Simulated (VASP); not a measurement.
**BN: single point with PBE**

The system is BN.

```xyz
2
Lattice="0.0000 1.8124 1.8124 1.8124 0.0000 1.8124 1.8124 1.8124 0.0000" Properties=species:S:1:pos:R:3 pbc="T T T"
B     0.0000    0.0000    0.0000
N     0.9062    0.9062    0.9062
```

```yaml
Program: VASP 6.6.1
Task: single point
Functional: PBE
Potentials_or_basis: VASP PAW PBE potentials, release 64 (B, N)
Cutoff: 600 eV
k_mesh: 19 × 19 × 19
Occupations: fermi-dirac, width 0.02 eV
Spin: no spin polarisation
```

- Pressure: -0.1 GPa
- Band gap on the k mesh: 4.49 eV (least direct gap 8.78 eV)

Levels at points of the mesh, in eV from the valence-band top:
```
           k point  band 1  band 2  band 3  band 4  band 5  band 6  band 7  band 8  band 9
(0.00, 0.00, 0.00)  -20.14    0.00    0.00    0.00    8.78    8.78    8.78   10.22   24.60
```

Wall time 17 s on 1 thread of Intel Xeon 8481C (shared host), peak memory 0.15 GiB.

Caveat: an odd mesh through Γ misses points on the zone boundary, where band edges can lie.
